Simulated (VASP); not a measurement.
# Si2MoN4 in VASP: single point with PBE+D3(BJ)

Aim: the single point of Si2MoN4 with PBE+D3(BJ).

Everything below comes from runs of VASP 6.6.1. Logs are shortened: lines on timing, memory, paths and dates and some standing lists are left out, and cuts for length are marked.

## 1. The cell of the first run

The cell holds a sheet with vacuum, 7 atoms: a = 2.894 Å, b = 2.894 Å, c = 37.800 Å, α = 90.00°, β = 90.00°, γ = 120.00°.

## 2. Single point, PBE+D3(BJ)

File INCAR:

```
PREC = Accurate
ENCUT = 520
EDIFF = 1E-6
ISMEAR = 0
SIGMA = 0.03
LREAL = False
LASPH = True
NELM = 120
ALGO = Normal
ISIF = 2
LWAVE = False
LCHARG = False
LDIPOL = True
IDIPOL = 3
DIPOL = 0.5 0.5 0.278
GGA = PE
IVDW = 12
NBANDS = 30
GGA_COMPAT = False
NELMDL = -8
```

File KPOINTS:

```
regular mesh
0
Gamma
  18 18 1
```

File POSCAR:

```
Si2MoN4
1.0
    2.8939869562      0.0000000000      0.0000000000
   -1.4469934781      2.5062662223      0.0000000000
    0.0000000000      0.0000000000     37.8000000028
N Si Mo
4 2 1
Direct
    0.3333333333      0.6666666667      0.1853470997
    0.6666666667      0.3333333333      0.2448895123
    0.6666666667      0.3333333333      0.3106660433
    0.3333333333      0.6666666667      0.3702084558
    0.6666666667      0.3333333333      0.1988565565
    0.6666666667      0.3333333333      0.3566989990
    0.0000000000      0.0000000000      0.2777777778
```

Potentials or basis: VASP PAW PBE potentials, release 64 (N, Si, Mo_sv).

Command:

```console
> cat potpaw_PBE.64/N/POTCAR potpaw_PBE.64/Si/POTCAR potpaw_PBE.64/Mo_sv/POTCAR > POTCAR
> mpirun -np 1 vasp_std > vasp.out
```

OUTCAR:

```text
PREC = Accurate
   ENCUT = 520
   EDIFF = 1E-6
   ISMEAR = 0
   LREAL = False
   LASPH = True
   NELM = 120
   ISIF = 2
   GGA = PE
   IVDW = 12
   NELMDL = -8
 IVDW          = 12

 ion  position               nearest neighbor table
   1  0.333  0.667  0.185-   5 1.75   5 1.75   5 1.75
   2  0.667  0.333  0.245-   5 1.74   7 2.08   7 2.08   7 2.08
   3  0.667  0.333  0.311-   6 1.74   7 2.08   7 2.08   7 2.08
   4  0.333  0.667  0.370-   6 1.75   6 1.75   6 1.75
   5  0.667  0.333  0.199-   2 1.74   1 1.75   1 1.75   1 1.75
   6  0.667  0.333  0.357-   3 1.74   4 1.75   4 1.75   4 1.75
   7  0.000  0.000  0.278-   2 2.08   3 2.08   2 2.08   3 2.08   2 2.08   3 2.08

  LATTYP: Found a hexagonal cell.
 ALAT       =     2.8939869562
 C/A-ratio  =    13.0615654372

  Lattice vectors:

 A1 = (   2.8939869562,   0.0000000000,   0.0000000000)
 A2 = (  -1.4469934781,   2.5062662223,   0.0000000000)
 A3 = (   0.0000000000,   0.0000000000,  37.8000000028)

Analysis of symmetry for initial positions (statically):
=====================================================================
 Subroutine PRICEL returns:
 Original cell was already a primitive cell.

 Routine SETGRP: Setting up the symmetry group for a
 hexagonal supercell.

 Subroutine GETGRP returns: Found 12 space group operations
 (whereof  6 operations were pure point group operations)
 out of a pool of 24 trial point group operations.

The static configuration has the point symmetry C_3v.
 The point group associated with its full space group is D_3h.

Analysis of symmetry for dynamics (positions and initial velocities):
=====================================================================
 Subroutine PRICEL returns:
 Original cell was already a primitive cell.

 Routine SETGRP: Setting up the symmetry group for a
 hexagonal supercell.

 Subroutine GETGRP returns: Found 12 space group operations
 (whereof  6 operations were pure point group operations)
 out of a pool of 24 trial point group operations.

The dynamic configuration has the point symmetry C_3v.
 The point group associated with its full space group is D_3h.

 Subroutine INISYM returns: Found 12 space group operations
 (whereof  6 operations are pure point group operations),
 and found     1 'primitive' translations

----------------------------------------------------------------------------------------

                                     Primitive cell

  volume of cell :     274.1672

  direct lattice vectors                    reciprocal lattice vectors
     2.893986956  0.000000000  0.000000000     0.345544059  0.199499956  0.000000000
    -1.446993478  2.506266222  0.000000000     0.000000000  0.398999911  0.000000000
     0.000000000  0.000000000 37.800000003     0.000000000  0.000000000  0.026455026

  length of vectors
     2.893986956  2.893986956 37.800000003     0.398999911  0.398999911  0.026455026

  position of ions in fractional coordinates (direct lattice)
     0.333333333  0.666666667  0.185347100
     0.666666667  0.333333333  0.244889512
     0.666666667  0.333333333  0.310666043
     0.333333333  0.666666667  0.370208456
     0.666666667  0.333333333  0.198856556
     0.666666667  0.333333333  0.356698999
     0.000000000  0.000000000  0.277777778

  ion indices of the primitive-cell ions
   primitive index   ion index
                 1           1
                 2           2
                 3           3
                 4           4
                 5           5
                 6           6
                 7           7

----------------------------------------------------------------------------------------

 KPOINTS: regular mesh

Automatic generation of k-mesh.
 Grid dimensions read from file:
 generate k-points for:   18   18    1

 Generating k-lattice:

  Cartesian coordinates                     Fractional coordinates (reciprocal lattice)
     0.019196892  0.011083331  0.000000000     0.055555556 -0.000000000  0.000000000
     0.000000000  0.022166662  0.000000000     0.000000000  0.055555556  0.000000000
     0.000000000  0.000000000  0.026455026     0.000000000  0.000000000  1.000000000

  Length of vectors
     0.022166662  0.022166662  0.026455026

  Shift w.r.t. Gamma in fractional coordinates (k-lattice)
     0.000000000  0.000000000  0.000000000

 Subroutine IBZKPT returns following result:
 ===========================================

 Found     37 irreducible k-points:

 Following reciprocal coordinates:
            Coordinates               Weight
  0.000000  0.000000  0.000000      1.000000
  0.055556  0.000000  0.000000      6.000000
  0.111111  0.000000  0.000000      6.000000
  0.166667  0.000000  0.000000      6.000000
  0.222222  0.000000  0.000000      6.000000
  0.277778  0.000000  0.000000      6.000000
[... 16 lines left out ...]
  0.333333  0.111111  0.000000     12.000000
  0.388889  0.111111  0.000000     12.000000
 [... further k-points ...]
   k-points           NKPTS =     37   k-points in BZ     NKDIM =     37   number of bands    NBANDS=     30
   number of dos      NEDOS =    301   number of ions     NIONS =      7
   total plane-waves  NPLWV = 165888
   dimension x,y,z NGX =    24 NGY =   24 NGZ =  288
   dimension x,y,z NGXF=    48 NGYF=   48 NGZF=  576
   ions per type =               4   2   1
   NGX,Y,Z   is equivalent  to a cutoff of  13.79, 13.79, 12.67 a.u.
   NGXF,Y,Z  is equivalent  to a cutoff of  27.57, 27.57, 25.33 a.u.
 SYSTEM =  unknown system
   PREC   = accura    normal or accurate (medium, high low for compatibility)
   ISTART =      0    job   : 0-new  1-cont  2-samecut
   ICHARG =      2    charge: 1-file 2-atom 10-const
   ISPIN  =      1    spin polarized calculation?
   LNONCOLLINEAR =      F non collinear calculations
   LSORBIT =      F    spin-orbit coupling
   LASPH  =      T    aspherical Exc in radial PAW
   ENCUT  =  520.0 eV  38.22 Ry    6.18 a.u.   5.38  5.38 70.28*2*pi/ulx,y,z
   NELM   =    120;   NELMIN=  2; NELMDL= -8     # of ELM steps
   EDIFF  = 0.1E-05   stopping-criterion for ELM
   LREAL  =      F    real-space projection
   EDIFFG = 0.1E-04   stopping-criterion for IOM
   NSW    =      0    number of steps for IOM
   IBRION =     -1    ionic relax: 0-MD 1-quasi-New 2-CG
   NFREE  =      0    steps in history (QN), initial steepest desc. (CG)
   ISIF   =      2    stress and relaxation
   ISYM   =      2    0-nonsym 1-usesym 2-fastsym
   POTIM  = 0.5000    time-step for ionic-motion
   TEBEG  =    0.0;   TEEND  =   0.0 temperature during run
   PSTRESS=    0.0 pullay stress
   NELECT =      42.0000    total number of electrons
   NUPDOWN=      -1.0000    fix difference up-down
   EMIN   =  10.00;   EMAX   =-10.00  energy-range for DOS
   EFERMI =   0.00;   METHOD = LEGACY
   ISMEAR =     0;   SIGMA  =   0.03  broadening in eV -4-tet -1-fermi 0-gaus
   EFERMI_NEDOS =   21; number of points for ismear=-14 and -15
   IALGO  =     38    algorithm
   IMIX   =      4    mixing-type and parameters
     AMIX     =   0.40;   BMIX     =  1.00
     AMIX_MAG =   1.60;   BMIX_MAG =  1.00
  volume/ion in A,a.u.               =      39.17       264.31
  Fermi-wavevector in a.u.,A,eV,Ry     =   0.875964  1.655331 10.439917  0.767312
  Thomas-Fermi vector in A             =   1.995708
   LORBIT       =      0    0 simple, 1 ext, 2 COOP (PROOUT), +10 PAW based schemes
   GGA     = PE    functional components
   LHFCALC =     F    Hartree Fock is set to
   AEXX    =    0.0000 exact exchange contribution
   IVDW    =    12    specifies the selected vdW correction
   LEPSILON=     F    determine dielectric tensor
   LRPA    =     F    only Hartree local field effects (RPA)
 non-spin polarized calculation
 Gauss-broadening in eV      SIGMA  =   0.03
  energy-cutoff  :      520.00
  volume of cell :      274.17
 maximum number of plane-waves:      7497
 NGX is ok and might be reduce to    24

 number of electron      41.9999996 magnetization

 dipolmoment           0.000000      0.000000      0.000000 electrons x Angstroem

 Free energy of the ion-electron system (eV)
  ---------------------------------------------------
  ext. energy  EPLUGINS =         0.00000000
  ---------------------------------------------------
  free energy    TOTEN  =       -61.72047607 eV

  energy without entropy =      -61.72047607  energy(sigma->0) =      -61.72047607

 E-fermi :  -1.4150     XC(G=0):  -3.3264

 val. band max:       -1.7027336169   @ k =   0.0000   0.0000   0.0000
 cond. band min:       0.0819691884   @ k =   0.3333   0.3333   0.0000
 fundamental gap:      1.7847028054
 Fermi energy:        -1.4149999167

 k-point     1 :       0.0000    0.0000    0.0000
  band No.  band energies     occupation
      1     -63.0672      2.00000
      2     -37.1927      2.00000
      3     -36.7662      2.00000
      4     -36.7662      2.00000
      5     -20.5250      2.00000
      6     -20.4226      2.00000
[... 22 lines left out ...]
     29       3.5173      0.00000
     30       3.7365      0.00000

 k-point     2 :       0.0556    0.0000    0.0000
  band No.  band energies     occupation
      1     -63.0634      2.00000
      2     -37.1867      2.00000
      3     -36.7964      2.00000
      4     -36.7726      2.00000
      5     -20.4733      2.00000
      6     -20.3734      2.00000
[... 22 lines left out ...]
     29       3.6119      0.00000
     30       3.8140      0.00000

 k-point     3 :       0.1111    0.0000    0.0000
  band No.  band energies     occupation
      1     -63.0526      2.00000
      2     -37.1692      2.00000
      3     -36.8829      2.00000
      4     -36.7912      2.00000
      5     -20.3200      2.00000
      6     -20.2272      2.00000
[... 682 lines left out ...]
     29       5.8239      0.00000
     30       6.5653      0.00000

 k-point    24 :       0.3889    0.1111    0.0000
  band No.  band energies     occupation
      1     -62.9412      2.00000
      2     -37.6539      2.00000
      3     -37.0401      2.00000
      4     -36.9882      2.00000
      5     -17.9849      2.00000
      6     -17.9679      2.00000
[... 22 lines left out ...]
     29       6.0410      0.00000
     30       6.8880      0.00000

 [... further k-points ...]

------------------------ aborting loop because EDIFF is reached ----------------------------------------

 vacuum level on the upper side and lower side of the slab       (xc-potential included)        -0.007        -0.007

 Edisp (eV)   -1.85076

 E8    (eV) :    -0.7292

  FORCE on cell =-STRESS in cart. coord.  units (eV):
  Direction    XX          YY          ZZ          XY          YZ          ZX
  --------------------------------------------------------------------------------------
  -------------------------------------------------------------------------------------
  Total       0.02521     0.02521    -0.00465     0.00000    -0.00000     0.00000
  in kB       0.14732     0.14732    -0.02720     0.00000    -0.00000     0.00000
  external pressure =        0.09 kB  Pullay stress =        0.00 kB

 VOLUME and BASIS-vectors are now :
 -----------------------------------------------------------------------------
  energy-cutoff  :      520.00
  volume of cell :      274.17
      direct lattice vectors                 reciprocal lattice vectors
     2.893986956  0.000000000  0.000000000     0.345544059  0.199499956  0.000000000
    -1.446993478  2.506266222  0.000000000     0.000000000  0.398999911  0.000000000
     0.000000000  0.000000000 37.800000003     0.000000000  0.000000000  0.026455026

 POSITION                                       TOTAL-FORCE (eV/Angst)
 -----------------------------------------------------------------------------------
     -0.00000      1.67084      7.00612        -0.000000      0.000000      0.014710
      1.44699      0.83542      9.25682        -0.000000      0.000000     -0.038261
      1.44699      0.83542     11.74318        -0.000000      0.000000      0.038261
     -0.00000      1.67084     13.99388        -0.000000      0.000000     -0.014710
      1.44699      0.83542      7.51678         0.000000     -0.000000     -0.012096
      1.44699      0.83542     13.48322         0.000000     -0.000000      0.012096
      0.00000      0.00000     10.50000         0.000000     -0.000000     -0.000000
 -----------------------------------------------------------------------------------
    total drift:                                0.000000     -0.000000      0.000006

  FREE ENERGIE OF THE ION-ELECTRON SYSTEM (eV)
  ---------------------------------------------------
  free  energy   TOTEN  =       -63.5712393265 eV

  energy  without entropy=      -63.5712393265  energy(sigma->0) =      -63.57123933

 vacuum level on the upper side and lower side of the slab         3.678         3.678
```

Wall time 7.4 min (1 thread of Oxide Virtual Turin-like, shared host); peak memory 0.55 GiB.

Results:

| Item | Value |
| --- | --- |
| Free energy | -63.5712 eV |
| Largest force | 0.038 eV/Å |
| Band gap on the k mesh | 1.78 eV (least direct gap 2.10 eV) |
| Dispersion energy per atom | -0.264 eV |

Forces in eV/Å, atoms in the order of the input:
```
N    0.000  0.000  0.015
N    0.000  0.000 -0.038
N    0.000  0.000  0.038
N    0.000  0.000 -0.015
Si   0.000  0.000 -0.012
Si   0.000  0.000  0.012
Mo   0.000  0.000  0.000
```
